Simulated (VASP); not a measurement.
**Ir: single point with PBE**

Ir:

```
Ir
1.0
     2.77931    0.00000    0.00000
    -1.38966    2.40695    0.00000
     0.00000    0.00000    4.37304
Ir
2
Direct
  0.33333 0.66667 0.25000
  0.66667 0.33333 0.75000
```

This isn't the form of Ir at room conditions, which is fcc.

```yaml
Program: VASP 6.6.1
Task: single point
Functional: PBE
Potentials_or_basis: VASP PAW PBE potentials, release 64 (Ir)
Cutoff: 500 eV
k_mesh: 11 × 11 × 6
Occupations: fermi-dirac, width 0.05 eV
Spin: no spin polarisation
Dipole_correction: no
Further_INCAR_settings: ALGO = Normal; EDIFF = 1e-06; NBANDS = 16
```

| Property | Result |
| --- | --- |
| Pressure | -0.3 GPa |
| Band gap on the k mesh | zero (bands 9 and 10 overlap by 3.01 eV) |

Stress tensor (GPa, compression positive):
```
-3.35  0.00  0.00
 0.00 -3.35  0.00
 0.00  0.00  5.68
```

Levels at points of the mesh, in eV from the Fermi level:
```
           k point  band 5  band 6  band 7  band 8  band 9  band 10  band 11  band 12  band 13  band 14
(0.00, 0.00, 0.00)   -3.50   -3.00   -3.00   -2.55   -2.55    -0.46     0.22     0.22     7.17    14.12
(0.00, 0.00, 0.50)   -3.89   -3.89   -3.89   -3.89   -0.47    -0.47    -0.47    -0.47    13.65    13.65
```

It took 32 s on 1 thread of Intel Xeon 8259CL (shared host), peak memory 0.15 GiB.

Caveat: the stress differs along the axes, from -3 to 6 GPa; spin-orbit coupling is left out, which moves the levels of the heavy elements.
